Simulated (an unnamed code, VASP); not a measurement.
## One calculation of Pb, two programs

```xyz
1
Lattice="0.0000 2.4669 2.4669 2.4669 0.0000 2.4669 2.4669 2.4669 0.0000" Properties=species:S:1:pos:R:3 pbc="T T T"
Pb    0.0000    0.0000    0.0000
```

Alike in both runs: functional PBEsol; k mesh 20 × 20 × 20; occupations fermi-dirac, width 0.1 eV; no spin polarisation.

The unnamed code relaxed the structure, and its values are those at the end. VASP's run is a single point on that final structure, the one shown.

|  | VASP | unnamed code |
| --- | --- | --- |
| version | VASP 6.6.1 | unnamed code |
| potentials or method | VASP PAW PBE potentials, release 64 (Pb_d) | PAW with the unnamed code's default frozen-core files, scalar-relativistic |
| plane-wave cutoff (eV) | 520 | 420 |
| valence electrons in the cell | 14 | 14 |

```csv
,VASP,unnamed code,unnamed code less VASP
pressure (GPa),-0.1,0.0,+0.08
```

VASP's potentials were made for PBE, not for PBEsol.

Neither program's run includes spin-orbit coupling.

How long it took:

- unnamed code: 5.8 s of wall time on 1 thread of an Intel Xeon 6975P-C (Granite Rapids), started by `dft run input.yaml --threads 1 --pin off --max-ram 3072MiB --backend cpu --events-out ev --progress --plain --runs-dir out`.

Each run was timed once on a shared host, so it is rough. The unnamed code's time covers its whole relaxation, of 3 steps. The unnamed code was a development build. These times show the scale of the cost.
